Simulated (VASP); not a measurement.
# Rb32Cl33 (a cell with a defect) in VASP: relaxation of the atoms with PBEsol

Aim: the relaxation of the atoms of Rb32Cl33 (a cell with a defect) with PBEsol.

All numbers are computed with VASP 6.6.1; they aren't measurements. Logs are shortened: lines on timing, memory, paths and dates and some standing lists are left out, and cuts for length are marked.

## (1) The cell of the first run

The cell holds a defect, 65 atoms: a = 13.093 Å, b = 13.093 Å, c = 13.093 Å, α = 90.00°, β = 90.00°, γ = 90.00°.

## (2) Relaxation of the atoms, PBEsol

INCAR

```
SYSTEM = Rb32Cl33
PREC = Accurate
ENCUT = 450
EDIFF = 1E-7
ISMEAR = -1
SIGMA = 0.05
LREAL = Auto
LASPH = .TRUE.
NELM = 120
ALGO = Normal
ISIF = 2
LWAVE = .FALSE.
LCHARG = .FALSE.
GGA = PS
IBRION = 2
NSW = 100
EDIFFG = -0.03
NELECT = 518.0
ISYM = -1
GGA_COMPAT = .FALSE.
NELMIN = 4
KPAR = 1
```

KPOINTS

```
explicit points
1
Reciprocal
  0.25000000   0.25000000   0.25000000 1
```

POSCAR

```
Rb32Cl33
1.0
   13.0932160000      0.0000000000      0.0000000000
    0.0000000000     13.0932160000      0.0000000000
    0.0000000000      0.0000000000     13.0932160000
Cl Rb
33 32
Direct
    0.2496230000      0.9995120000      0.0000190000
    0.2505310000      0.9993890000      0.4991750000
    0.2476390000      0.4994290000      0.0015510000
    0.1902170000      0.4418420000      0.4990760000
    0.7484520000      0.9992140000      0.9998460000
    0.7496250000      0.0025850000      0.5006370000
    0.7465300000      0.4989090000      0.9989240000
    0.7491790000      0.4983830000      0.4966660000
    0.9983860000      0.2480450000      0.0012090000
    0.9992410000      0.2496930000      0.4984920000
    0.0010080000      0.7506060000      0.0011210000
    0.9990910000      0.7472780000      0.4989580000
    0.4963760000      0.2499860000      0.9989500000
    0.5016100000      0.2506980000      0.5010900000
    0.4981070000      0.7518310000      0.9999220000
    0.5015480000      0.7488090000      0.4991730000
    0.0000550000      0.0014660000      0.2510370000
    0.9996730000      0.0009360000      0.7513450000
    0.0003670000      0.5003470000      0.2487680000
    0.9980210000      0.5019790000      0.7495720000
    0.4996270000      0.9996140000      0.2494240000
    0.5040150000      0.0000280000      0.7490440000
    0.5007350000      0.5019640000      0.2498720000
    0.5013340000      0.4970130000      0.7487250000
    0.2517100000      0.2500280000      0.2489670000
    0.2481410000      0.2488770000      0.7514470000
    0.2497980000      0.7478790000      0.2502950000
    0.2494700000      0.7530270000      0.7531190000
    0.7517850000      0.2506450000      0.2471290000
    0.7499140000      0.2519940000      0.7511060000
    0.7495690000      0.7504030000      0.2511770000
    0.7504440000      0.7484320000      0.7494180000
    0.3099290000      0.5602100000      0.5001910000
    0.0015990000      0.0008310000      0.9975910000
    0.9990670000      0.9999620000      0.4999930000
    0.9963320000      0.4991980000      0.9985020000
    0.9986890000      0.5008940000      0.5015390000
    0.4998730000      0.0005020000      0.0003890000
    0.4992200000      0.0006940000      0.4997630000
    0.5025950000      0.4993220000      0.0026080000
    0.5000380000      0.5024030000      0.4994700000
    0.2521380000      0.2511050000      0.9999600000
    0.2481970000      0.2481000000      0.4978740000
    0.2524400000      0.7520390000      0.0013390000
    0.2506090000      0.7499070000      0.4992590000
    0.7506500000      0.2496320000      0.9996780000
    0.7540760000      0.2518180000      0.5012690000
    0.7501990000      0.7470400000      0.9989340000
    0.7507040000      0.7533220000      0.5029470000
    0.2487000000      0.9986420000      0.2507230000
    0.2507510000      0.9981660000      0.7496890000
    0.2498390000      0.5006870000      0.2512080000
    0.2503630000      0.5013070000      0.7500720000
    0.7499860000      0.9994050000      0.2515340000
    0.7485990000      0.9988040000      0.7505580000
    0.7485280000      0.5002800000      0.2493120000
    0.7479950000      0.5004610000      0.7528710000
    0.0029010000      0.2481040000      0.2519410000
    0.9998970000      0.2487740000      0.7480720000
    0.0017360000      0.7502450000      0.2506410000
    0.0002630000      0.7518640000      0.7505470000
    0.4988390000      0.2497460000      0.2499940000
    0.5008680000      0.2506400000      0.7522530000
    0.4998130000      0.7499770000      0.2495080000
    0.5000100000      0.7491670000      0.7475750000
```

Potentials or basis: VASP PAW PBE potentials, release 64 (Cl, Rb_sv).

Launch:

```sh
$ cat potpaw_PBE.64/Cl/POTCAR potpaw_PBE.64/Rb_sv/POTCAR > POTCAR
$ mpirun -np 8 vasp_std > vasp.out
```

OUTCAR:

```text
SYSTEM = Rb32Cl33
   PREC = Accurate
   ENCUT = 450
   EDIFF = 1E-7
   ISMEAR = -1
   LREAL = Auto
   LASPH = .TRUE.
   NELM = 120
   ISIF = 2
   GGA = PS
   IBRION = 2
   NSW = 100
   EDIFFG = -0.03
   NELECT = 518.0
   ISYM = -1
   NELMIN = 4

 ion  position               nearest neighbor table
   1  0.250  1.000  0.000-  44 3.24  34 3.25  38 3.28  51 3.28  50 3.28  42 3.29
   2  0.251  0.999  0.499-  50 3.25  39 3.26  43 3.26  45 3.27  51 3.28  35 3.29
   3  0.248  0.499  0.002-  42 3.25  52 3.27  36 3.29  53 3.29  44 3.31  40 3.34
   4  0.190  0.442  0.499-  33 2.20  37 2.62  43 2.65  52 3.43  53 3.47  45 4.11  41 4.13
   5  0.748  0.999  1.000-  38 3.25  55 3.26  46 3.28  54 3.30  48 3.30  34 3.31
   6  0.750  0.003  0.501-  54 3.26  47 3.26  49 3.26  35 3.27  55 3.27  39 3.28
   7  0.747  0.499  0.999-  40 3.19  57 3.22  48 3.25  46 3.26  36 3.27  56 3.28
   8  0.749  0.498  0.497-  47 3.23  56 3.24  41 3.26  37 3.27  49 3.34  57 3.35
   9  0.998  0.248  0.001-  34 3.24  46 3.24  58 3.28  36 3.29  59 3.31  42 3.32
  10  0.999  0.250  0.498-  47 3.21  58 3.23  43 3.26  59 3.27  35 3.27  37 3.29
[... 20 lines left out ...]
  31  0.750  0.750  0.251-  54 3.26  64 3.27  56 3.28  49 3.30  60 3.30  48 3.30
  32  0.750  0.748  0.749-  49 3.23  57 3.25  48 3.27  61 3.27  55 3.28  65 3.28
  33  0.310  0.560  0.500-   4 2.20  41 2.60  45 2.60  52 3.44  53 3.45  37 4.15  43 4.17
  34  0.002  0.001  0.998-  18 3.22   9 3.24   1 3.25  11 3.28   5 3.31  17 3.32  61 4.59  51 4.60
                            59 4.61  44 4.63  46 4.63  55 4.63  50 4.63  42 4.64  58 4.64  60 4.66
  35  0.999  1.000  0.500-  17 3.26   6 3.27  10 3.27  18 3.29   2 3.29  12 3.31  49 4.58  58 4.59
                            59 4.60  47 4.60  43 4.60  54 4.61  61 4.62  50 4.62  60 4.62  55 4.64
  36  0.996  0.499  0.999-  20 3.26   7 3.27  19 3.28   9 3.29   3 3.29  11 3.29  48 4.57  57 4.57
                            46 4.59  56 4.62  61 4.64  59 4.64  53 4.65  60 4.66  42 4.67  58 4.67
  37  0.999  0.501  0.502-   4 2.62  12 3.23  20 3.25   8 3.27  10 3.29  19 3.31  33 4.15  47 4.57
                            59 4.62  61 4.63  53 4.63  60 4.63  49 4.63  45 4.64  52 4.64  57 4.65
  38  0.500  0.001  0.000-   5 3.25  15 3.26  21 3.26  13 3.27   1 3.28  22 3.29  44 4.59  63 4.61
                            42 4.61  55 4.62  62 4.62  64 4.63  51 4.63  46 4.63  54 4.64  50 4.64
  39  0.499  0.001  0.500-   2 3.26  22 3.26  14 3.27  21 3.28   6 3.28  16 3.30  51 4.61  43 4.61
                            62 4.62  49 4.62  54 4.62  65 4.62  45 4.62  50 4.63  55 4.63  64 4.64
  40  0.503  0.499  0.003-   7 3.19  23 3.24  13 3.27  15 3.31  24 3.32   3 3.34  56 4.56  57 4.58
                            48 4.59  62 4.60  64 4.61  46 4.61  42 4.62  63 4.62  52 4.64  44 4.66
  41  0.500  0.502  0.499-  33 2.60  16 3.23   8 3.26  24 3.26  23 3.27  14 3.30   4 4.13  65 4.58
                            45 4.60  64 4.61  52 4.61  56 4.62  53 4.63  57 4.64  49 4.64  62 4.65
  42  0.252  0.251  1.000-  13 3.20   3 3.25  26 3.25  25 3.26   1 3.29   9 3.32  63 4.60  62 4.60
[... 33 lines left out ...]
  59  1.000  0.249  0.748-  18 3.25  26 3.25  10 3.27  30 3.27   9 3.31  20 3.32  47 4.56  35 4.60
                            34 4.61  43 4.62  37 4.62  46 4.64  36 4.64  55 4.64  51 4.64  53 4.66
  60  0.002  0.750  0.251-  27 3.25  12 3.25  11 3.27  19 3.27  17 3.29  31 3.30  50 4.59  45 4.61
                            52 4.61  35 4.62  44 4.63  37 4.63  54 4.64  56 4.66  36 4.66  48 4.66
[... 231 lines left out ...]
--------------------------------------- Ionic step        1  -------------------------------------------

 number of electron     518.0000024 magnetization

 Free energy of the ion-electron system (eV)
  ---------------------------------------------------
  ext. energy  EPLUGINS =         0.00000000
  ---------------------------------------------------
  free energy    TOTEN  =      -218.36121985 eV

  energy without entropy =     -218.23048495  energy(sigma->0) =     -218.29585240

------------------------ aborting loop because EDIFF is reached ----------------------------------------

  FORCE on cell =-STRESS in cart. coord.  units (eV):
  Direction    XX          YY          ZZ          XY          YZ          ZX
  --------------------------------------------------------------------------------------
  -------------------------------------------------------------------------------------
  Total        8.1157221      7.7195891     -3.9308999     -7.2319186      0.0456039     -0.0939534
  in kB        5.7929363      5.5101798     -2.8058443     -5.1620846      0.0325517     -0.0670632
  external PRESSURE =       2.8324239 kB  Pullay stress =       0.0000000 kB
[... 278 lines left out ...]
  FREE ENERGIE OF THE ION-ELECTRON SYSTEM (eV)
  ---------------------------------------------------
  free  energy   TOTEN  =      -220.0719930652 eV

  energy  without entropy=     -220.0719845015  energy(sigma->0) =     -220.07198878

[... ionic steps 4 to 69 ...]

--------------------------------------- Ionic step       70  -------------------------------------------

 number of electron     518.0000032 magnetization

------------------------ aborting loop because EDIFF is reached ----------------------------------------
[... 193 lines left out ...]
--------------------------------------- Ionic step       72  -------------------------------------------

 number of electron     518.0000024 magnetization

 Free energy of the ion-electron system (eV)
  ---------------------------------------------------
  ext. energy  EPLUGINS =         0.00000000
  ---------------------------------------------------
  free energy    TOTEN  =      -221.16704325 eV

  energy without entropy =     -221.16704324  energy(sigma->0) =     -221.16704324

 E-fermi :  -0.6834     XC(G=0):  -7.6296

 val. band max:       -1.7800232965   @ k =   0.2500   0.2500   0.2500
 cond. band min:       0.3274665368   @ k =   0.2500   0.2500   0.2500
 fundamental gap:      2.1074898334
 Fermi energy:        -0.6833560566

 k-point     1 :       0.2500    0.2500    0.2500
  band No.  band energies     occupation
      1     -25.8489      2.00000
      2     -25.8469      2.00000
      3     -25.6848      2.00000
      4     -25.6810      2.00000
      5     -25.6740      2.00000
      6     -25.6710      2.00000
[... 263 lines left out ...]
    270       4.8563      0.00000
    271       4.8907      0.00000
 [bands above 271 left out]

------------------------ aborting loop because EDIFF is reached ----------------------------------------

  FORCE on cell =-STRESS in cart. coord.  units (eV):
  Direction    XX          YY          ZZ          XY          YZ          ZX
  --------------------------------------------------------------------------------------
  -------------------------------------------------------------------------------------
  Total        0.4985618      0.4695512     -3.5899553     -1.2663826     -0.0094681     -0.0080642
  in kB        0.3558693      0.3351618     -2.5624808     -0.9039336     -0.0067582     -0.0057561
  external PRESSURE =      -0.6238166 kB  Pullay stress =       0.0000000 kB
[... 80 lines left out ...]
  FREE ENERGIE OF THE ION-ELECTRON SYSTEM (eV)
  ---------------------------------------------------
  free  energy   TOTEN  =      -221.1670432452 eV

  energy  without entropy=     -221.1670432376  energy(sigma->0) =     -221.16704324

 reached required accuracy - stopping structural energy minimisation
```

Wall time 3 h (8 MPI ranks of Intel Xeon Platinum 8259CL at 2.50GHz (Skylake/Cascade Lake), shared host); peak memory 0.51 GiB.

What came out:

```
Free energy                  : -221.1670 eV
Energy gained by relaxing    : 43.2 meV/atom
Ionic steps                  : 72
Largest force after relaxing : 0.026 eV/Å
```

Forces on the atoms (eV/Å):
```
Cl   0.009  0.003 -0.001
Cl  -0.005  0.014  0.000
Cl   0.004  0.002  0.001
Cl  -0.006  0.018  0.001
Cl   0.011  0.010  0.000
Cl  -0.002  0.000  0.001
Cl   0.003  0.007  0.000
Cl  -0.002 -0.007  0.004
Cl   0.003  0.002  0.001
Cl  -0.007 -0.011 -0.001
Cl  -0.002  0.000  0.000
Cl   0.004 -0.012  0.000
Cl   0.004 -0.002  0.001
Cl  -0.011  0.005 -0.001
Cl  -0.003 -0.006  0.000
Cl   0.001  0.003  0.000
Cl   0.003 -0.005 -0.002
Cl   0.004 -0.004  0.000
Cl  -0.004 -0.002  0.002
Cl  -0.004 -0.003 -0.001
Cl   0.003  0.001  0.000
Cl   0.002  0.001  0.001
Cl  -0.002 -0.005  0.000
Cl  -0.001 -0.001  0.002
Cl  -0.003 -0.003  0.001
Cl   0.000 -0.002 -0.001
Cl  -0.004 -0.001 -0.002
Cl  -0.003 -0.003  0.001
Cl  -0.003  0.003  0.003
Cl  -0.002  0.002 -0.001
Cl   0.003  0.003 -0.001
Cl   0.001  0.003  0.002
Cl   0.020  0.016 -0.001
Rb   0.006 -0.002  0.002
Rb   0.002 -0.002  0.001
Rb  -0.001  0.001  0.000
Rb  -0.004 -0.007  0.000
Rb   0.006  0.000  0.000
Rb  -0.001  0.003  0.000
Rb   0.002 -0.004 -0.001
Rb  -0.003 -0.002 -0.001
Rb  -0.002 -0.002 -0.001
Rb  -0.001 -0.024  0.001
Rb  -0.006  0.004  0.000
Rb  -0.001 -0.008  0.001
Rb  -0.004  0.008 -0.002
Rb  -0.001 -0.001 -0.001
Rb  -0.001  0.006 -0.001
Rb   0.004  0.001 -0.001
Rb   0.004 -0.003  0.002
Rb   0.003 -0.002 -0.002
Rb   0.002  0.001 -0.004
Rb   0.001  0.002  0.004
Rb   0.002  0.002 -0.003
Rb   0.004  0.003  0.001
Rb  -0.002  0.004 -0.001
Rb  -0.003  0.004 -0.002
Rb   0.000  0.000 -0.001
Rb  -0.002  0.000  0.000
Rb   0.000 -0.003  0.001
Rb   0.000 -0.002 -0.002
Rb  -0.002  0.001  0.000
Rb  -0.005 -0.001 -0.001
Rb  -0.003 -0.001  0.002
Rb  -0.001 -0.003 -0.002
```

Step by step:
```
step  energy change (eV)  largest force (eV/Å)  pressure (GPa)
   1              0.0000                2.7700            0.28
   3             -1.7108                2.2296            0.06
   5             -1.9943                0.4609           -0.05
   7             -2.1159                0.3714           -0.02
   9             -2.2328                0.2401           -0.04
  11             -2.2819                0.3225           -0.02
  13             -2.3141                0.6474           -0.01
  15             -2.4275                0.3773            0.00
  17             -2.4812                0.2234           -0.03
  19             -2.5047                0.2760           -0.04
  21             -2.5295                0.1192           -0.07
  23             -2.5450                0.1533           -0.09
  25             -2.5575                0.2186           -0.09
  27             -2.5706                0.0776           -0.10
  29             -2.5753                0.0759           -0.11
  31             -2.5826                0.0904           -0.11
  33             -2.5915                0.0925           -0.13
  35             -2.5972                0.2173           -0.12
  37             -2.6030                0.1166           -0.11
  39             -2.6035                0.1317           -0.11
  41             -2.6126                0.1179           -0.11
  43             -2.6168                0.0856           -0.11
  45             -2.6286                0.1606           -0.10
  47             -2.6437                0.3316           -0.11
  49             -2.6493                0.2408           -0.10
  51             -2.6729                0.2075           -0.08
  53             -2.6747                0.2285           -0.07
  55             -2.7073                0.2662           -0.07
  57             -2.7345                0.2019           -0.09
  59             -2.7563                0.1284           -0.07
  61             -2.7675                0.1929           -0.07
  63             -2.7867                0.1454           -0.07
  65             -2.7928                0.0935           -0.06
  67             -2.7992                0.0815           -0.06
  69             -2.8029                0.0916           -0.07
  71             -2.8046                0.0461           -0.06
  72             -2.8058                0.0261           -0.06
```

Final structure:
```xyz
65
Lattice="13.0932 0.0000 0.0000 0.0000 13.0932 0.0000 0.0000 0.0000 13.0932" Properties=species:S:1:pos:R:3 pbc="T T T"
Cl    3.2813   13.0854    0.0008
Cl    3.3333   12.9311    6.5471
Cl    3.2472    6.5227    0.0004
Cl    1.6504    4.9231    6.5471
Cl    9.8363    0.0179    0.0008
Cl    9.9147    0.0952    6.5465
Cl    9.8115    6.5570    0.0008
Cl    9.6587    6.6076    6.5449
Cl    0.0733    3.3480    0.0004
Cl    0.0510    3.3270    6.5474
Cl    0.0111    9.8808    0.0009
Cl   13.0828   10.0672    6.5469
Cl    6.6054    3.2855    0.0005
Cl    6.7930    3.2641    6.5482
Cl    6.5496    9.8249    0.0001
Cl    6.4958    9.7695    6.5470
Cl    0.0431    0.1195    3.2953
Cl    0.0425    0.1190    9.7996
Cl   13.0738    6.6364    3.3465
Cl   13.0732    6.6374    9.7470
Cl    6.5710    0.0130    3.2982
Cl    6.5728    0.0126    9.7962
Cl    6.4976    6.5448    3.2974
Cl    6.4974    6.5426    9.7974
Cl    3.3629    3.2545    3.3467
Cl    3.3609    3.2534    9.7473
Cl    3.2692    9.7721    3.2970
Cl    3.2691    9.7733    9.7976
Cl    9.9366    3.3178    3.2928
Cl    9.9365    3.3186    9.8007
Cl    9.8302    9.8466    3.2988
Cl    9.8312    9.8462    9.7948
Cl    3.2533    6.5281    6.5477
Rb    0.0093    0.0562   13.0926
Rb    0.0623    0.0431    6.5471
Rb   13.0653    6.6268    0.0008
Rb   12.6438    7.0831    6.5466
Rb    6.5693    0.0005    0.0010
Rb    6.6702   13.0147    6.5473
Rb    6.5425    6.5618    0.0014
Rb    6.5760    6.5333    6.5478
Rb    3.3536    3.2472    0.0009
Rb    3.8086    2.8286    6.5466
Rb    3.2881    9.8158    0.0008
Rb    3.2583    9.8515    6.5464
Rb    9.8756    3.2832    0.0015
Rb    9.8614    3.3380    6.5474
Rb    9.8193    9.8440    0.0009
Rb    9.7400    9.9436    6.5474
Rb    3.3066   13.0540    3.2375
Rb    3.3077   13.0535    9.8568
Rb    3.2460    6.5211    3.1757
Rb    3.2461    6.5205    9.9187
Rb    9.8560    0.0377    3.2630
Rb    9.8556    0.0374    9.8326
Rb    9.7791    6.5818    3.2390
Rb    9.7793    6.5820    9.8568
Rb    0.0919    3.3661    3.1731
Rb    0.0922    3.3663    9.9219
Rb    0.0023    9.9326    3.2362
Rb    0.0029    9.9321    9.8587
Rb    6.6572    3.2769    3.2370
Rb    6.6582    3.2774    9.8587
Rb    6.5500    9.8248    3.2594
Rb    6.5495    9.8247    9.8348
```

Caveat: the cell carries a net charge on a neutralising background, which shifts energy and pressure; the cell is charged against a uniform background, so pressure and absolute levels hang on convention; the PAW data sets were made with another functional, which shifts forces and pressure a little.
